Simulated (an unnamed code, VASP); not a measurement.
Ge in VASP and in the unnamed code

Contents of POSCAR:

```
Ge
1.0
    0.0000000000      2.8857400000      5.1156650000
    2.6304970000      0.0000000000      5.1156650000
    2.6304970000      2.8857400000      0.0000000000
Ge
4
Direct
    0.7916409004      0.7916409004      0.2083590996
    0.2181330000      0.2181330000      0.7818670000
    0.2735100000      0.7264900000      0.2735100000
    0.7264900000      0.2735100000      0.7264900000
```

The input INCAR.step1:

```
SYSTEM = Ge
PREC = Accurate
ENCUT = 520
ISMEAR = -1
SIGMA = 0.1
LREAL = .FALSE.
LASPH = .TRUE.
NELM = 60
NBANDS = 36
GGA = PE
ALGO = Normal
EDIFF = 1E-4
LWAVE = .TRUE.
LCHARG = .FALSE.
```

File INCAR.step2:

```
SYSTEM = Ge
PREC = Accurate
ENCUT = 520
EDIFF = 1E-6
ISMEAR = -1
SIGMA = 0.1
LREAL = .FALSE.
LASPH = .TRUE.
NELM = 60
ALGO = Normal
ISIF = 2
LWAVE = .FALSE.
LCHARG = .FALSE.
METAGGA = R2SCAN
LMIXTAU = .TRUE.
NBANDS = 36
ISTART = 1
```

The input KPOINTS:

```
Automatic mesh
0
G
  6 6 6
  0 0 0
```

Input for the unnamed code:

```yaml
crystal:
  lattice:
    - [0.0, 2.88574, 5.115665]
    - [2.630497, 0.0, 5.115665]
    - [2.630497, 2.88574, 0.0]
  atoms:
    - { symbol: Ge, position: [0.7916409003629049, 0.7916409003629049, 0.20835909963709506] }
    - { symbol: Ge, position: [0.218133, 0.218133, 0.781867] }
    - { symbol: Ge, position: [0.27351, 0.72649, 0.27351] }
    - { symbol: Ge, position: [0.72649, 0.27351, 0.72649] }
basis:
  ecutwfc: 653.073269903712
kpoints:
  mp_grid:
    grid: [6, 6, 6]
hamiltonian:
  xc: r2scan
scf:
  occupations:
    method: fermi_dirac
    width: 0.1
output:
  forces: true
```

Alike in both runs: task single point; functional r2SCAN; k mesh 6 × 6 × 6; occupations fermi-dirac, width 0.1 eV; no spin polarisation.

|  | VASP | unnamed code |
| --- | --- | --- |
| version | VASP 6.6.1 | unnamed code |
| potentials or method | VASP PAW PBE potentials, release 64 (Ge_d), cutoff 520 eV | plane waves, PAW |
| valence electrons in the cell | 56 | 56 |

```csv
,VASP,unnamed code,unnamed code less VASP
rms of the force components (eV/Å),0.097,0.096,-0.0009
```

VASP's potentials were made for PBE, not for r2SCAN. Atom by atom the forces differ by 0.002 eV/Å (rms over components).
